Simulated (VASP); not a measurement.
Input of a VASP 6.6.1 run:

File INCAR:

```
SYSTEM = AlV3N4
PREC = Accurate
ENCUT = 520
EDIFF = 1E-7
ISMEAR = 0
SIGMA = 0.1
LREAL = .False.
LASPH = .True.
NELM = 80
ALGO = Normal
ISIF = 2
LWAVE = .False.
LCHARG = .False.
GGA = PE
NBANDS = 41
```

KPOINTS

```
Automatic mesh
0
Gamma
  18 18 4
  0 0 0
```

Contents of POSCAR:

```
AlV3N4
1.0
    2.7656819182      0.0000000000      0.0000000000
   -1.3828409591      2.3951508000      0.0000000000
    0.0000000000      0.0000000000     10.4809876437
Al V N
1 3 4
Direct
    0.6666666667      0.3333333333      0.5000000000
    0.6666666667      0.3333333333      0.0000000000
    0.6666666667      0.3333333333      0.2512445485
    0.6666666667      0.3333333333      0.7487554515
    0.3333333333      0.6666666667      0.1258258464
    0.3333333333      0.6666666667      0.3775338216
    0.3333333333      0.6666666667      0.6224661784
    0.3333333333      0.6666666667      0.8741741536
```

Potentials or basis: VASP PAW PBE potentials, release 64 (Al, V_sv, N).

The run is started by

```sh
$ cat potpaw_PBE.64/Al/POTCAR potpaw_PBE.64/V_sv/POTCAR potpaw_PBE.64/N/POTCAR > POTCAR
$ mpirun -np 1 vasp_std > vasp.out
```

Problem. What does it give for the pressure?

Solution. 0.5 GPa.

Problem. What does it give for the largest force?

Solution. 0.047 eV/Å.

Problem. Predict the band gap on the k mesh.

Solution. Zero (bands 31 and 32 overlap by 0.11 eV).

Stress tensor (GPa, compression positive):
```
0.51 0.00 0.00
0.00 0.51 0.00
0.00 0.00 0.63
```

Caveat: the run has no spin polarisation. With open d or f shells a metallic result of PBE can be an artefact of self-interaction; +U or a hybrid may open a gap.

Cost: the PBE single point behind this (8 atoms in its input) needed 5.1 min on one MPI rank of Intel Xeon (Emerald Rapids). The host was shared, so the time is rough.
